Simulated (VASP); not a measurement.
# MgO in VASP: notebook, part 2 of 2

VASP 6.6.1. The steps go on from the part before.

## 4. Single point, LDA

This run uses another cell than the first one.

Input file INCAR:

```
SYSTEM = MgO
ALGO = Normal
DIPOL = 0.5 0.5 0.500
EDIFF = 1E-6
ENCUT = 520
GGA = CA
GGA_COMPAT = .FALSE.
IDIPOL = 3
ISIF = 2
ISMEAR = 0
LASPH = .TRUE.
LCHARG = .FALSE.
LDIPOL = .TRUE.
LREAL = .FALSE.
LWAVE = .FALSE.
NBANDS = 11
NELM = 120
NELMDL = -8
PREC = Accurate
SIGMA = 0.02
```

Input file KPOINTS:

```
k-points
0
G
  9 9 1
  0 0 0
```

Input file POSCAR:

```
MgO
1.0
    3.0820000000      0.0000000000      0.0000000000
   -1.5410000000      2.6690902944      0.0000000000
    0.0000000000      0.0000000000     28.0000000000
Mg O
1 1
Direct
    0.3333333333      0.6666666667      0.5127500000
    0.6666666667      0.3333333333      0.4872500000
```

Potentials or basis: VASP PAW LDA potentials, release 64 (Mg, O).

The run is started by

```sh
$ cat potpaw_LDA.64/Mg/POTCAR potpaw_LDA.64/O/POTCAR > POTCAR
$ mpirun -np 1 vasp_std > vasp.out
```

OUTCAR:

```text
SYSTEM = MgO
   EDIFF = 1E-6
   ENCUT = 520
   GGA = CA
   ISIF = 2
   ISMEAR = 0
   LASPH = .TRUE.
   LREAL = .FALSE.
   NELM = 120
   NELMDL = -8
   PREC = Accurate

 ion  position               nearest neighbor table
   1  0.333  0.667  0.513-   2 1.92   2 1.92   2 1.92
   2  0.667  0.333  0.487-   1 1.92   1 1.92   1 1.92

  LATTYP: Found a hexagonal cell.
 ALAT       =     3.0820000000
 C/A-ratio  =     9.0850097339

  Lattice vectors:

 A1 = (   3.0820000000,   0.0000000000,   0.0000000000)
 A2 = (  -1.5410000000,   2.6690902944,   0.0000000000)
 A3 = (   0.0000000000,   0.0000000000,  28.0000000000)

Analysis of symmetry for initial positions (statically):
=====================================================================
 Subroutine PRICEL returns:
 Original cell was already a primitive cell.

 Routine SETGRP: Setting up the symmetry group for a
 hexagonal supercell.

 Subroutine GETGRP returns: Found  6 space group operations
 (whereof  6 operations were pure point group operations)
 out of a pool of 24 trial point group operations.

The static configuration has the point symmetry C_3v.

Analysis of symmetry for dynamics (positions and initial velocities):
=====================================================================
 Subroutine PRICEL returns:
 Original cell was already a primitive cell.

 Routine SETGRP: Setting up the symmetry group for a
 hexagonal supercell.

 Subroutine GETGRP returns: Found  6 space group operations
 (whereof  6 operations were pure point group operations)
 out of a pool of 24 trial point group operations.

The dynamic configuration has the point symmetry C_3v.

 Subroutine INISYM returns: Found  6 space group operations
 (whereof  6 operations are pure point group operations),
 and found     1 'primitive' translations

----------------------------------------------------------------------------------------

                                     Primitive cell

  volume of cell :     230.3318

  direct lattice vectors                    reciprocal lattice vectors
     3.082000000  0.000000000  0.000000000     0.324464633  0.187329743  0.000000000
    -1.541000000  2.669090294  0.000000000     0.000000000  0.374659487  0.000000000
     0.000000000  0.000000000 28.000000000     0.000000000  0.000000000  0.035714286

  length of vectors
     3.082000000  3.082000000 28.000000000     0.374659487  0.374659487  0.035714286

  position of ions in fractional coordinates (direct lattice)
     0.333333333  0.666666667  0.512750000
     0.666666667  0.333333333  0.487250000

  ion indices of the primitive-cell ions
   primitive index   ion index
                 1           1
                 2           2

----------------------------------------------------------------------------------------

 KPOINTS: k-points

Automatic generation of k-mesh.
 Grid dimensions read from file:
 generate k-points for:    9    9    1

 Generating k-lattice:

  Cartesian coordinates                     Fractional coordinates (reciprocal lattice)
[... 29 lines left out ...]
   k-points           NKPTS =     12   k-points in BZ     NKDIM =     12   number of bands    NBANDS=     11
   number of dos      NEDOS =    301   number of ions     NIONS =      2
   total plane-waves  NPLWV = 120960
   dimension x,y,z NGX =    24 NGY =   24 NGZ =  210
   dimension x,y,z NGXF=    48 NGYF=   48 NGZF=  420
   ions per type =               1   1
   NGX,Y,Z   is equivalent  to a cutoff of  12.95, 12.95, 12.47 a.u.
   NGXF,Y,Z  is equivalent  to a cutoff of  25.89, 25.89, 24.94 a.u.
 SYSTEM =  MgO
   PREC   = accura    normal or accurate (medium, high low for compatibility)
   ISTART =      0    job   : 0-new  1-cont  2-samecut
   ICHARG =      2    charge: 1-file 2-atom 10-const
   ISPIN  =      1    spin polarized calculation?
   LNONCOLLINEAR =      F non collinear calculations
   LSORBIT =      F    spin-orbit coupling
   LASPH  =      T    aspherical Exc in radial PAW
   ENCUT  =  520.0 eV  38.22 Ry    6.18 a.u.   5.73  5.73 52.06*2*pi/ulx,y,z
   NELM   =    120;   NELMIN=  2; NELMDL= -8     # of ELM steps
   EDIFF  = 0.1E-05   stopping-criterion for ELM
   LREAL  =      F    real-space projection
   EDIFFG = 0.1E-04   stopping-criterion for IOM
   NSW    =      0    number of steps for IOM
   IBRION =     -1    ionic relax: 0-MD 1-quasi-New 2-CG
   NFREE  =      0    steps in history (QN), initial steepest desc. (CG)
   ISIF   =      2    stress and relaxation
   ISYM   =      2    0-nonsym 1-usesym 2-fastsym
   POTIM  = 0.5000    time-step for ionic-motion
   TEBEG  =    0.0;   TEEND  =   0.0 temperature during run
   PSTRESS=    0.0 pullay stress
   NELECT =       8.0000    total number of electrons
   NUPDOWN=      -1.0000    fix difference up-down
   EMIN   =  10.00;   EMAX   =-10.00  energy-range for DOS
   EFERMI =   0.00;   METHOD = LEGACY
   ISMEAR =     0;   SIGMA  =   0.02  broadening in eV -4-tet -1-fermi 0-gaus
   EFERMI_NEDOS =   21; number of points for ismear=-14 and -15
   IALGO  =     38    algorithm
   IMIX   =      4    mixing-type and parameters
     AMIX     =   0.40;   BMIX     =  1.00
     AMIX_MAG =   1.60;   BMIX_MAG =  1.00
  volume/ion in A,a.u.               =     115.17       777.18
  Fermi-wavevector in a.u.,A,eV,Ry     =   0.534138  1.009375  3.881789  0.285303
  Thomas-Fermi vector in A             =   1.558406
   LORBIT       =      0    0 simple, 1 ext, 2 COOP (PROOUT), +10 PAW based schemes
   GGA     = CA    functional components
   LHFCALC =     F    Hartree Fock is set to
   AEXX    =    0.0000 exact exchange contribution
   IVDW    =     0    specifies the selected vdW correction
   LEPSILON=     F    determine dielectric tensor
   LRPA    =     F    only Hartree local field effects (RPA)
 non-spin polarized calculation
 Gauss-broadening in eV      SIGMA  =   0.02
  energy-cutoff  :      520.00
  volume of cell :      230.33
 maximum number of plane-waves:      6230
 NGX is ok and might be reduce to    24
   NGX = 11   NGY = 11   NGZ =105

 number of electron       8.0000002 magnetization

 dipolmoment           0.000000      0.000000     -0.260501 electrons x Angstroem

 Free energy of the ion-electron system (eV)
  ---------------------------------------------------
  ext. energy  EPLUGINS =         0.00000000
  ---------------------------------------------------
  free energy    TOTEN  =       -10.74809948 eV

  energy without entropy =      -10.74809948  energy(sigma->0) =      -10.74809948

 E-fermi :  -5.1440     XC(G=0):  -1.5862

 val. band max:       -5.2472346780   @ k =   0.0000   0.0000   0.0000
 cond. band min:      -4.4737434660   @ k =   0.0000   0.0000   0.0000
 fundamental gap:      0.7734912121
 Fermi energy:        -5.1440448631

 k-point     1 :       0.0000    0.0000    0.0000
  band No.  band energies     occupation
      1     -20.7569      2.00000
      2      -7.6846      2.00000
      3      -5.2472      2.00000
      4      -5.2472      2.00000
      5      -4.4737      0.00000
      6      -2.1253      0.00000
      7      -1.5666      0.00000
      8      -0.5519      0.00000
      9       0.7689      0.00000
     10       2.1573      0.00000
     11       3.1139      0.00000
[... 141 lines left out ...]
 k-point    12 :       0.3333    0.3333    0.0000
  band No.  band energies     occupation
      1     -20.0897      2.00000
      2      -7.1486      2.00000
      3      -6.8662      2.00000
      4      -5.8197      2.00000
      5       0.3758      0.00000
      6       0.5401      0.00000
      7       1.7691      0.00000
      8       4.5505      0.00000
      9       4.8005      0.00000
     10       4.8850      0.00000
     11       5.2681      0.00000

------------------------ aborting loop because EDIFF is reached ----------------------------------------

 vacuum level on the upper side and lower side of the slab       (xc-potential included)        -2.825         2.801

  FORCE on cell =-STRESS in cart. coord.  units (eV):
  Direction    XX          YY          ZZ          XY          YZ          ZX
  --------------------------------------------------------------------------------------
  -------------------------------------------------------------------------------------
  Total        1.2792846      1.2792846     -2.3311255     -0.0000000     -0.0000000      0.0000000
  in kB        8.8986437      8.8986437    -16.2151996     -0.0000000     -0.0000000      0.0000000
  external PRESSURE =       0.5273626 kB  Pullay stress =       0.0000000 kB

 VOLUME and BASIS-vectors are now :
 -----------------------------------------------------------------------------
  energy-cutoff  :      520.00
  volume of cell :      230.33
      direct lattice vectors                 reciprocal lattice vectors
     3.082000000  0.000000000  0.000000000     0.324464633  0.187329743  0.000000000
    -1.541000000  2.669090294  0.000000000     0.000000000  0.374659487  0.000000000
     0.000000000  0.000000000 28.000000000     0.000000000  0.000000000  0.035714286

 POSITION                                       TOTAL-FORCE (eV/Angst)
 -----------------------------------------------------------------------------------
     -0.00000      1.77939     14.35700        -0.000000     -0.000000     -3.274361
      1.54100      0.88970     13.64300         0.000000      0.000000      3.274361
 -----------------------------------------------------------------------------------
    total drift:                               -0.000000      0.000000     -0.000547

  FREE ENERGIE OF THE ION-ELECTRON SYSTEM (eV)
  ---------------------------------------------------
  free  energy   TOTEN  =       -10.7480994809 eV

  energy  without entropy=      -10.7480994809  energy(sigma->0) =      -10.74809948

 vacuum level on the upper side and lower side of the slab        -2.203         3.585
```

OSZICAR:

```text
N       E                     dE             d eps       ncg     rms          rms(c)
DAV:   1     0.532293603296E+02    0.53229E+02   -0.27591E+03   288   0.466E+02
DAV:   2    -0.667771706589E+01   -0.59907E+02   -0.54644E+02   399   0.992E+01
DAV:   3    -0.146245382209E+02   -0.79468E+01   -0.79388E+01   331   0.488E+01
[... 18 lines left out ...]
DAV:  22    -0.107480828169E+02   -0.32881E-04   -0.38864E-06   303   0.517E-03    0.559E-04
DAV:  23    -0.107480906981E+02   -0.78813E-05   -0.78532E-07   322   0.236E-03    0.121E-03
DAV:  24    -0.107480969733E+02   -0.62752E-05   -0.12868E-06   291   0.259E-03    0.461E-04
DAV:  25    -0.107480987429E+02   -0.17696E-05   -0.84168E-08   309   0.828E-04    0.106E-04
DAV:  26    -0.107480994809E+02   -0.73792E-06   -0.14770E-08   287   0.501E-04
   1 F= -.10748099E+02 E0= -.10748099E+02  d E =-.765396E-15
```

stdout:

```text
POSCAR found type information on POSCAR MgO
 POSCAR found :  2 types and       2 ions
 scaLAPACK will be used
 LDA part: xc-table for (Slater(with rela. corr.)+CA(PZ))
 , standard interpolation
 POSCAR, INCAR and KPOINTS ok, starting setup
 FFT: planning ... GRIDC
 FFT: planning ... GRID_SOFT
 FFT: planning ... GRID
 WAVECAR not read
 entering main loop
```

It took 84 s on 1 thread of Intel Xeon 8481C, shared host; peak memory 0.26 GiB.

Results:

```yaml
Free_energy: -10.7481 eV
Largest_force: 3.274 eV/Å
Band_gap_on_the_k_mesh: 0.77 eV
```

Forces in eV/Å, atoms in the order of the input:
```
Mg   0.000  0.000 -3.274
O    0.000  0.000  3.274
```

Caveat: semilocal functionals underestimate gaps, and a narrow one can read as zero.

## 5. Summary

| cell | gap on the mesh (eV) | largest force (eV/Å) |
| --- | --- | --- |
| a = 3.124, b = 3.124, c = 28.000 Å, angles 90.0, 90.0, 120.0°, 2 atoms, atomic positions A | 2.18 | 1.90 |
| a = 3.249, b = 3.249, c = 28.000 Å, angles 90.0, 90.0, 120.0°, 2 atoms, atomic positions A | 2.23 | 2.23 |
| a = 3.082, b = 3.082, c = 28.000 Å, angles 90.0, 90.0, 120.0°, 2 atoms, atomic positions B | 0.77 | 3.27 |

Alike in all rows: task single point; level LDA; potentials or basis VASP PAW LDA potentials, release 64 (Mg, O); no spin polarisation; k mesh 9 × 9 × 1; cutoff (eV) 520; smearing gaussian 0.02 eV.

Caveats: semilocal functionals underestimate gaps, and a narrow one can read as zero (at least some runs).

Total energies depend on the potentials used, so only differences within one code and one set of settings carry meaning.
